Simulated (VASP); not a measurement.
# WS2 in VASP: G0W0 quasiparticle levels with PBEsol

Aim: the G0W0 quasiparticle levels of WS2 with PBEsol.

Everything below comes from runs of VASP 6.6.1. Logs are shortened: lines on timing, memory, paths and dates and some standing lists are left out, and cuts for length are marked.

### 1 The cell of the first run

The cell holds a slab with vacuum, 3 atoms: a = 3.180 Å, b = 3.180 Å, c = 30.833 Å, α = 90.00°, β = 90.00°, γ = 120.00°.

### 2 G0W0 quasiparticle levels, PBEsol

Contents of POSCAR:

```
WS2
1.0
    3.1803110302      0.0000000000      0.0000000000
   -1.5901555151      2.7542301441      0.0000000000
    0.0000000000      0.0000000000     30.8325707176
W S
1 2
Direct
    0.3333333333      0.6666666667      0.2918991116
    0.6666666667      0.3333333333      0.3424814393
    0.6666666667      0.3333333333      0.2413167839
```

Contents of INCAR.step1:

```
SYSTEM = WS2
PREC = Accurate ; ENCUT = 500
EDIFF = 1E-8 ; ISMEAR = 0
SIGMA = 0.01 ; LREAL = .FALSE.
LASPH = .TRUE. ; NELM = 60
ALGO = Normal ; LWAVE = .TRUE.
LCHARG = .FALSE. ; GGA = PS
```

Contents of INCAR.step2:

```
SYSTEM = WS2
PREC = Accurate ; ENCUT = 500
EDIFF = 1E-8 ; ISMEAR = 0
SIGMA = 0.01 ; LREAL = .FALSE.
LASPH = .TRUE. ; NELM = 1
ALGO = Exact ; LWAVE = .TRUE.
LCHARG = .FALSE. ; GGA = PS
NBANDS = 113 ; LOPTICS = .TRUE.
ISTART = 1
```

Contents of INCAR.step3:

```
SYSTEM = WS2
PREC = Accurate ; ENCUT = 500
EDIFF = 1E-8 ; ISMEAR = 0
SIGMA = 0.01 ; LREAL = .FALSE.
LASPH = .TRUE. ; ALGO = EVGW0
LWAVE = .FALSE. ; LCHARG = .FALSE.
GGA = PS ; NELMGW = 1
NBANDS = 113 ; ENCUTGW = 60.0
NOMEGA = 96 ; PRECFOCK = Fast
ISTART = 1 ; NBANDSGW = 21
OMEGAMAX = 30
```

Contents of KPOINTS:

```
regular mesh
0
G
  6 6 1
  0 0 0
```

Potentials or basis: VASP PAW PBE potentials, release 64 (W_sv_GW, S_GW).

On the command line:

```sh
cat potpaw_PBE.64/W_sv_GW/POTCAR potpaw_PBE.64/S_GW/POTCAR > POTCAR
cp INCAR.step1 INCAR
mpirun -np 1 vasp_std > vasp.out
cp INCAR.step2 INCAR
mpirun -np 1 vasp_std > vasp.out
cp INCAR.step3 INCAR
mpirun -np 1 vasp_std > vasp.out
```

OUTCAR:

```text
SYSTEM = WS2
   PREC = Accurate
   ENCUT = 500
   EDIFF = 1E-8
   ISMEAR = 0
   LREAL = .FALSE.
   LASPH = .TRUE.
   GGA = PS
   NELMGW = 1
   ENCUTGW = 60.0
   PRECFOCK = Fast
   ISTART = 1

 ion  position               nearest neighbor table
   1  0.333  0.667  0.292-   2 2.41   3 2.41   2 2.41   3 2.41   2 2.41   3 2.41
   2  0.667  0.333  0.342-   1 2.41   1 2.41   1 2.41
   3  0.667  0.333  0.241-   1 2.41   1 2.41   1 2.41

  LATTYP: Found a hexagonal cell.
 ALAT       =     3.1803110302
 C/A-ratio  =     9.6948287211

  Lattice vectors:

 A1 = (   3.1803110302,   0.0000000000,   0.0000000000)
 A2 = (  -1.5901555151,   2.7542301441,   0.0000000000)
 A3 = (   0.0000000000,   0.0000000000,  30.8325707176)

Analysis of symmetry for initial positions (statically):
=====================================================================
 Subroutine PRICEL returns:
 Original cell was already a primitive cell.

 Routine SETGRP: Setting up the symmetry group for a
 hexagonal supercell.

 Subroutine GETGRP returns: Found 12 space group operations
 (whereof  6 operations were pure point group operations)
 out of a pool of 24 trial point group operations.

The static configuration has the point symmetry C_3v.
 The point group associated with its full space group is D_3h.

Analysis of symmetry for dynamics (positions and initial velocities):
=====================================================================
 Subroutine PRICEL returns:
 Original cell was already a primitive cell.

 Routine SETGRP: Setting up the symmetry group for a
 hexagonal supercell.

 Subroutine GETGRP returns: Found 12 space group operations
 (whereof  6 operations were pure point group operations)
 out of a pool of 24 trial point group operations.

The dynamic configuration has the point symmetry C_3v.
 The point group associated with its full space group is D_3h.

 Subroutine INISYM returns: Found 12 space group operations
 (whereof  6 operations are pure point group operations),
 and found     1 'primitive' translations

----------------------------------------------------------------------------------------

                                     Primitive cell

  volume of cell :     270.0720

  direct lattice vectors                    reciprocal lattice vectors
     3.180311030  0.000000000  0.000000000     0.314434655  0.181538932  0.000000000
    -1.590155515  2.754230144  0.000000000     0.000000000  0.363077865  0.000000000
     0.000000000  0.000000000 30.832570718     0.000000000  0.000000000  0.032433235

  length of vectors
     3.180311030  3.180311030 30.832570718     0.363077865  0.363077865  0.032433235

  position of ions in fractional coordinates (direct lattice)
     0.333333333  0.666666667  0.291899112
     0.666666667  0.333333333  0.342481439
     0.666666667  0.333333333  0.241316784

  ion indices of the primitive-cell ions
   primitive index   ion index
                 1           1
                 2           2
                 3           3

----------------------------------------------------------------------------------------

 KPOINTS: regular mesh

Automatic generation of k-mesh.
 Grid dimensions read from file:
 generate k-points for:    6    6    1

 Generating k-lattice:

  Cartesian coordinates                     Fractional coordinates (reciprocal lattice)
     0.052405776  0.030256489  0.000000000     0.166666667  0.000000000  0.000000000
     0.000000000  0.060512977  0.000000000     0.000000000  0.166666667  0.000000000
     0.000000000  0.000000000  0.032433235     0.000000000  0.000000000  1.000000000

  Length of vectors
     0.060512977  0.060512977  0.032433235

  Shift w.r.t. Gamma in fractional coordinates (k-lattice)
     0.000000000  0.000000000  0.000000000

 Subroutine IBZKPT returns following result:
 ===========================================

 Found      7 irreducible k-points:

 Following reciprocal coordinates:
            Coordinates               Weight
  0.000000  0.000000  0.000000      1.000000
  0.166667  0.000000  0.000000      6.000000
  0.333333  0.000000  0.000000      6.000000
  0.500000 -0.000000  0.000000      3.000000
  0.166667  0.166667  0.000000      6.000000
  0.333333  0.166667  0.000000     12.000000
  0.333333  0.333333  0.000000      2.000000
   k-points           NKPTS =      7   k-points in BZ     NKDIM =     36   number of bands    NBANDS=    113
   number of dos      NEDOS =    301   number of ions     NIONS =      3
   total plane-waves  NPLWV = 138240
   dimension x,y,z NGX =    24 NGY =   24 NGZ =  240
   dimension x,y,z NGXF=    48 NGYF=   48 NGZF=  480
   ions per type =               1   2
   NGX,Y,Z   is equivalent  to a cutoff of  12.55, 12.55, 12.94 a.u.
   NGXF,Y,Z  is equivalent  to a cutoff of  25.09, 25.09, 25.88 a.u.
 SYSTEM =  WS2
   PREC   = accura    normal or accurate (medium, high low for compatibility)
   ISTART =      1    job   : 0-new  1-cont  2-samecut
   ICHARG =      0    charge: 1-file 2-atom 10-const
   ISPIN  =      1    spin polarized calculation?
   LNONCOLLINEAR =      F non collinear calculations
   LSORBIT =      F    spin-orbit coupling
   LASPH  =      T    aspherical Exc in radial PAW
   ENCUT  =  500.0 eV  36.75 Ry    6.06 a.u.   5.80  5.80 56.21*2*pi/ulx,y,z
   NELM   =     60;   NELMIN=  2; NELMDL=  0     # of ELM steps
   EDIFF  = 0.1E-07   stopping-criterion for ELM
   LREAL  =      F    real-space projection
   EDIFFG = 0.1E-06   stopping-criterion for IOM
   NSW    =      0    number of steps for IOM
   IBRION =     -1    ionic relax: 0-MD 1-quasi-New 2-CG
   NFREE  =      0    steps in history (QN), initial steepest desc. (CG)
   ISIF   =      0    stress and relaxation
   ISYM   =      3    0-nonsym 1-usesym 2-fastsym
   POTIM  = 0.5000    time-step for ionic-motion
   TEBEG  =    0.0;   TEEND  =   0.0 temperature during run
   PSTRESS=    0.0 pullay stress
   NELECT =      26.0000    total number of electrons
   NUPDOWN=      -1.0000    fix difference up-down
   EMIN   =  10.00;   EMAX   =-10.00  energy-range for DOS
   EFERMI =   0.00;   METHOD = LEGACY
   ISMEAR =     0;   SIGMA  =   0.01  broadening in eV -4-tet -1-fermi 0-gaus
   EFERMI_NEDOS =   21; number of points for ismear=-14 and -15
   IALGO  =     38    algorithm
   IMIX   =      4    mixing-type and parameters
     AMIX     =   0.40;   BMIX     =  1.00
     AMIX_MAG =   1.60;   BMIX_MAG =  1.00
  volume/ion in A,a.u.               =      90.02       607.51
  Fermi-wavevector in a.u.,A,eV,Ry     =   0.750308  1.417876  7.659559  0.562962
  Thomas-Fermi vector in A             =   1.847029
   LORBIT       =      0    0 simple, 1 ext, 2 COOP (PROOUT), +10 PAW based schemes
   GGA     = PS    functional components
   LHFCALC =     T    Hartree Fock is set to
   PRECFOCK=fast      Normal, Fast or Accurate (Low or Medium for compatibility)
   ENCUT4O =  -1.0   cutoff for four orbital integrals eV
   NKREDX  =     1    reduce k-point grid by
   NKREDY  =     1    reduce k-point grid by
   NKREDZ  =     1    reduce k-point grid by
   AEXX    =    1.0000 exact exchange contribution
   HFSCREEN=    0.0000 screening length (either q_TF or 0.3 A-1)
   HFSCREENC=   0.0000 screening length for correlation (either q_TF or 0.3 A-1)
   ENCUTFOCK=  -1.0 apply spherical cutoff to Coloumb kernel
   IVDW    =     0    specifies the selected vdW correction
   LEPSILON=     F    determine dielectric tensor
   LRPA    =     F    only Hartree local field effects (RPA)
   LRPAFORCE           =     F    calculate RPA forces
   ENCUTGW             =  60.0    cutoff for response function in eV
   ENCUTGWSOFT         =  48.0    soft cutoff for Coulomb kernel in GW response function in eV
   ENCUTLF             =  -1.0    cutoff for local field effects
   NELMGW              =     1    number of iterations in solving QP/BSE equation
   NELMHF              =     1    number of iterations in the inner HF iteration
   NKREDLFX            =     1    NKREDLFY  =   1   NKREDLFZ  =   1
 non-spin polarized calculation
 Gauss-broadening in eV      SIGMA  =   0.01
  energy-cutoff  :      500.00
  volume of cell :      270.07
 maximum number of plane-waves:      6896
 NGX is ok and might be reduce to    24
  NGX = 14; NGY = 14; NGZ =140
   NGX = 11   NGY = 11   NGZ =113
 maximum number of plane-waves:       312
 NGX is ok and might be reduce to    10

 QP shifts <psi_nk| G(iteration)W_0 |psi_nk>: iteration 1
 for sc-GW calculations column KS-energies equals QP-energies in previous step
 and V_xc(KS)=  KS-energies - (<T + V_ion + V_H > + <T+V_H+V_ion>^1  + <V_x>^1)

 k-point   1 :       0.0000    0.0000    0.0000
  band No.  KS-energies  QP-energies   sigma(KS)   V_xc(KS)     V^pw_x(r,r')   Z            occupation Imag(sigma)

      1     -77.1967     -79.6976     -27.2418     -22.7335     -38.6770       0.5547       2.0000       1.6847
      2     -41.4456     -42.8651     -23.6281     -21.4834     -31.8807       0.6618       2.0000       1.1102
      3     -41.2835     -42.5606     -23.5850     -21.6373     -31.7701       0.6557       2.0000       0.7408
      4     -41.2835     -42.5606     -23.5850     -21.6373     -31.7701       0.6557       2.0000       0.7408
      5     -18.0087     -18.1234     -13.6707     -13.4967     -21.7345       0.6590       2.0000       1.3878
      6     -16.3148     -16.5499     -14.0759     -13.7370     -21.4950       0.6938       2.0000       1.1849
[... 13 lines left out ...]
     20       2.4012       2.5674      -3.9772      -4.1653      -2.1910       0.8837       0.0000      -0.0522
     21       2.6500       2.2801      -1.6791      -1.2794      -0.6209       0.9254       0.0000      -0.0318

 k-point   2 :       0.1667    0.0000    0.0000
  band No.  KS-energies  QP-energies   sigma(KS)   V_xc(KS)     V^pw_x(r,r')   Z            occupation Imag(sigma)

      1     -77.1925     -79.7023     -27.2385     -22.7365     -38.6745       0.5575       2.0000       1.6798
      2     -41.4300     -42.8470     -23.6338     -21.4980     -31.8799       0.6634       2.0000       1.0755
      3     -41.3699     -42.6607     -23.5413     -21.5683     -31.7906       0.6543       2.0000       0.8622
      4     -41.3037     -42.5880     -23.5815     -21.6226     -31.7762       0.6556       2.0000       0.7639
      5     -17.5626     -17.7027     -13.8318     -13.6234     -21.6928       0.6725       2.0000       1.3046
      6     -16.1552     -16.3721     -14.1340     -13.8245     -21.5199       0.7009       2.0000       1.1545
[... 13 lines left out ...]
     20       3.1500       2.6291      -1.1703      -0.6138      -0.2836       0.9360       0.0000      -0.0288
     21       3.4895       2.9726      -1.1848      -0.6292      -0.2167       0.9304       0.0000      -0.0302

 k-point   3 :       0.3333    0.0000    0.0000
  band No.  KS-energies  QP-energies   sigma(KS)   V_xc(KS)     V^pw_x(r,r')   Z            occupation Imag(sigma)

      1     -77.1841     -79.7322     -27.2310     -22.7427     -38.6695       0.5677       2.0000       1.6706
      2     -41.5389     -42.8716     -23.4549     -21.4368     -31.8339       0.6603       2.0000       1.0896
      3     -41.3987     -42.8144     -23.6567     -21.5275     -31.8751       0.6649       2.0000       1.0074
      4     -41.3438     -42.6400     -23.5712     -21.5936     -31.7889       0.6555       2.0000       0.8094
      5     -16.5164     -16.6806     -14.2134     -13.9751     -21.6576       0.6893       2.0000       1.1247
      6     -15.7910     -15.9567     -14.2882     -14.0527     -21.6033       0.7036       2.0000       1.0858
[... 13 lines left out ...]
     20       4.1472       4.7499      -6.0755      -6.7971      -3.3569       0.8352       0.0000      -0.1641
     21       4.7795       4.2199      -1.0632      -0.4672      -0.2112       0.9390       0.0000      -0.0304
[... 54 lines left out ...]
      1     -77.1798     -79.7491     -27.2269     -22.7455     -38.6669       0.5733       2.0000       1.6661
      2     -41.5795     -42.9222     -23.4362     -21.4070     -31.8421       0.6617       2.0000       1.1418
      3     -41.4072     -42.7157     -23.5468     -21.5439     -31.8060       0.6533       2.0000       0.8916
      4     -41.3829     -42.8112     -23.6696     -21.5424     -31.8736       0.6714       2.0000       0.9738
      5     -15.8806     -16.0390     -14.4786     -14.2529     -21.7004       0.7017       2.0000       1.0160
      6     -15.5581     -15.6974     -14.4100     -14.2129     -21.6749       0.7065       2.0000       1.0428
[... 13 lines left out ...]
     20       5.2443       6.0703      -6.5440      -7.5452      -3.4561       0.8249       0.0000      -0.1687
     21       5.9645       6.9515      -7.4284      -8.6297      -4.1407       0.8217       0.0000      -0.2776

 k-point   7 :       0.3333    0.3333    0.0000
  band No.  KS-energies  QP-energies   sigma(KS)   V_xc(KS)     V^pw_x(r,r')   Z            occupation Imag(sigma)

      1     -77.1777     -79.7472     -27.2249     -22.7465     -38.6656       0.5738       2.0000       1.6639
      2     -41.5368     -42.8757     -23.4361     -21.4416     -31.7979       0.6713       2.0000       1.1119
      3     -41.5021     -42.8364     -23.5291     -21.4685     -31.8592       0.6475       2.0000       0.9906
      4     -41.3750     -42.8035     -23.6758     -21.5498     -31.8727       0.6719       2.0000       0.9575
      5     -15.5358     -15.6876     -14.6400     -14.4238     -21.7408       0.7021       2.0000       0.9498
      6     -15.4108     -15.5372     -14.4964     -14.3174     -21.7277       0.7063       2.0000       1.0145
[... 13 lines left out ...]
     20       6.0548       7.0152      -6.9888      -8.1854      -3.5022       0.8026       0.0000      -0.1924
     21       7.1346       8.3456      -8.4394      -9.9541      -4.7084       0.7994       0.0000      -0.3367
```

Wall time 65 min (1 thread of Intel Xeon 6975P-C (Granite Rapids), shared host); peak memory 8.2 GiB.

What came out:

- Quasiparticle gap: 3.04 eV
- Least direct quasiparticle gap: 3.04 eV
- Band gap of the starting levels on the mesh: 1.79 eV
- Least direct gap of the starting levels on the mesh: 1.79 eV

Caveat: the k points lie up to 0.38 Å⁻¹ apart; bands, screening cutoff and mesh are small and nothing is extrapolated, so the quasiparticle values aren't converged; there is no dipole correction, which matters where the two faces differ; spin-orbit coupling is left out, which moves the levels of the heavy elements.
